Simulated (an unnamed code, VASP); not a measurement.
**One calculation of Li3ZrN2, two programs**

```
Li Zr N
1.0
     1.65406   -2.86302   -0.00002
    -4.96807   -2.86659   -0.00689
    -0.00609   -0.00361   -5.72605
Li Zr N
6 2 4
Cartesian
  -4.9655 -2.8661 -2.8695
  -1.6657 -2.8691 -2.8669
  -3.3142 -3.8211 -1.9301
  -0.0014 -3.8176 -1.9328
  -1.6629 -4.7770 -3.8063
  -0.0076 -1.9139 -3.7967
  -3.3211 -5.7340 -5.7316
  -1.6621 -2.8677 -5.7309
  -1.6574 -4.7733 -1.4392
  -0.0006 -1.9084 -1.4341
  -3.3197 -3.8246 -4.2972
  -0.0083 -3.8230 -4.2955
```

Change from the starting cell: cell x2, atoms moved at random (sigma 0.15 Å) and cell strained at random (1.5 %), then relaxed without symmetry.

Alike in both runs: functional PBE; k mesh 6 × 4 × 4; occupations gaussian, width 0.2 eV; no spin polarisation.

The unnamed code relaxed the structure, and its values are those at the end. VASP's run is a single point on that final structure, the one shown.

|  | VASP | unnamed code |
| --- | --- | --- |
| version | VASP 6.6.1 | unnamed code |
| potentials or method | VASP PAW PBE potentials, release 64 (Li_sv, Zr_sv, N) | scalar-relativistic, plane waves, PAW |
| plane-wave cutoff (eV) | 520 | 420 |
| valence electrons in the cell | 62 | 62 |

The unnamed code gave:

```
gap on the k mesh at the Fermi level (eV) : none
rms of the force components (eV/Å)        : 0.010
```

Question: Which values does VASP return?

Answer: gap on the k mesh at the Fermi level (eV): none; rms of the force components (eV/Å): 0.006.

A gap of «none» marks a metal or a gap that the smearing closes.

Noted on VASP's run: the cutoff is under 1.25 times that of the potentials, so the pressure is a little rough.

Run times:

|  | unnamed code | VASP |
| --- | --- | --- |
| wall time | 158 s | not given |
| run on | 1 thread | 1 core |
| processor | Intel Xeon at 2.7 GHz | Intel Xeon Platinum 8488C (Sapphire Rapids) |
| launch command | `dft run input.yaml --threads 1 --pin off --max-ram 2560MiB --backend cpu --events-out ev --progress --plain --runs-dir out` | `mpirun -np 1 vasp_std > vasp.out` |

Each time is that of a single run on a shared host, so it is rough. The unnamed code's time covers its whole relaxation, of 6 steps. The unnamed code was a development build.
